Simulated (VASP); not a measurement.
Crystal: Na2GaCl3.

```
Na Ga Cl
1.0
     4.02419    0.00000    0.00000
     0.00000    4.02419    0.00000
     0.00000    0.00000    8.87775
Na Ga Cl
2 1 3
Cartesian
  2.0121 0.0000 6.5624
  0.0000 2.0121 2.3154
  2.0121 2.0121 0.0000
  2.0121 0.0000 3.4070
  0.0000 2.0121 5.4707
  0.0000 0.0000 0.0000
```

The cell was generated, and may not be a known phase.

| Item | Value |
| --- | --- |
| Program | VASP 6.6.1 |
| Task | relaxation of cell and atoms |
| Functional | PBE |
| Potentials or basis | VASP PAW PBE potentials, release 64 (Na_pv, Ga_d, Cl) |
| Cutoff | 500 eV |
| k mesh | 3 × 3 × 2 |
| Occupations | gaussian, width 0.15 eV |
| Spin | no spin polarisation |

At the start: pressure -0.3 GPa; volume 23.96 Å³/atom.

Problem. How do energy, volume and symmetry change on relaxing?

Solution. Over 12 steps the energy falls by 290.1 meV/atom and the volume is 25.55 Å³/atom (+6.7 %); space group P-4m2 (No. 115, to 0.1 Å) before and after.

The path:
| step | energy change (eV) | largest force (eV/Å) | pressure (GPa) | volume (Å³) |
| --- | --- | --- | --- | --- |
| 1 | 0.0000 | 1.5910 | -0.25 | 143.77 |
| 2 | -0.4221 | 1.3801 | -0.28 | 142.98 |
| 3 | -1.2379 | 0.7781 | 0.03 | 140.55 |
| 4 | -1.0541 | 1.1420 | 1.80 | 135.35 |
| 5 | -1.4376 | 0.3799 | 0.53 | 138.42 |
| 6 | -1.4389 | 0.3412 | 0.59 | 138.22 |
| 7 | -1.5368 | 0.2787 | 0.25 | 141.62 |
| 8 | -1.6715 | 0.2407 | -0.09 | 150.41 |
| 9 | -1.6838 | 0.2689 | -0.09 | 153.24 |
| 10 | -1.6848 | 0.2780 | -0.08 | 154.07 |
| 11 | -1.7151 | 0.1931 | -0.02 | 153.83 |
| 12 | -1.7404 | 0.0513 | 0.28 | 153.33 |

Final structure:
```
Na Ga Cl
1.0
     4.00483    0.00000    0.00000
     0.00000    4.00483    0.00000
     0.00000    0.00000    9.55994
Na Ga Cl
2 1 3
Direct
  0.50000 0.00000 0.64224
  0.00000 0.50000 0.35776
  0.50000 0.50000 0.00000
  0.50000 0.00000 0.35056
  0.00000 0.50000 0.64944
  0.00000 0.00000 0.00000
```

Caveat: the k points lie up to 0.52 Å⁻¹ apart in the final cell; the relaxation stopped at a loose force limit of 0.08 eV/Å, so its end isn't a converged minimum.

Run time: the PBE cell relaxation behind this (6 atoms in its input) took 4.4 min of wall time on one MPI rank of Intel Xeon 8481C. The command was `mpirun -np 1 vasp_std > vasp.out`. The host was shared, so the time is rough.
